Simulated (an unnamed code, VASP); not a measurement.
# Two plane-wave programs on Ir

```
Ir
1.0
     0.00000    1.91560    1.91560
     1.91560    0.00000    1.91560
     1.91560    1.91560    0.00000
Ir
1
Direct
  0.00000 0.00000 0.00000
```

Alike in both runs: task relaxation of cell and atoms; functional r2SCAN; k mesh 24 × 24 × 24; occupations fermi-dirac, width 0.1 eV; no spin polarisation.

|  | VASP | unnamed code |
| --- | --- | --- |
| version | VASP 6.6.1 | unnamed code |
| potentials or method | VASP PAW PBE potentials, release 64 (Ir) | PAW with the unnamed code's default frozen-core files, scalar-relativistic |
| plane-wave cutoff (eV) | 600 | 500 |
| valence electrons in the cell | 9 | 17 |

The unnamed code gave:

```
relaxed volume (Å³/atom)                                                      : 14.21
relaxed length of the cell vector where the two differ most in proportion (Å) : 2.719
```

Problem. Estimate VASP's values.

Solution. Relaxed volume (Å³/atom): 14.31; relaxed length of the cell vector where the two differ most in proportion (Å): 2.725.

VASP's potentials were made for PBE, not for r2SCAN. VASP's potentials hold 9 valence electrons a cell and the unnamed code's 17, so a difference there can come from the potentials and not from the codes.

Neither program's run includes spin-orbit coupling.

Run times:

|  | VASP | unnamed code |
| --- | --- | --- |
| wall time | not given | 16 s |
| run on | 1 core | 2 threads |
| processor | Intel Xeon Platinum 8488C (Sapphire Rapids) | AMD EPYC 7B13 (Zen 3) |
| launch command | `mpirun -np 1 vasp_std > vasp.out` | `dft run input.yaml --threads 2 --pin off --max-ram 10240MiB --backend cpu --events-out ev --progress --plain --runs-dir out` |

Each time is that of a single run on a shared host, so it is rough. The unnamed code's time covers its whole relaxation, of 5 steps. The unnamed code was a development build. These times show the scale of the cost.
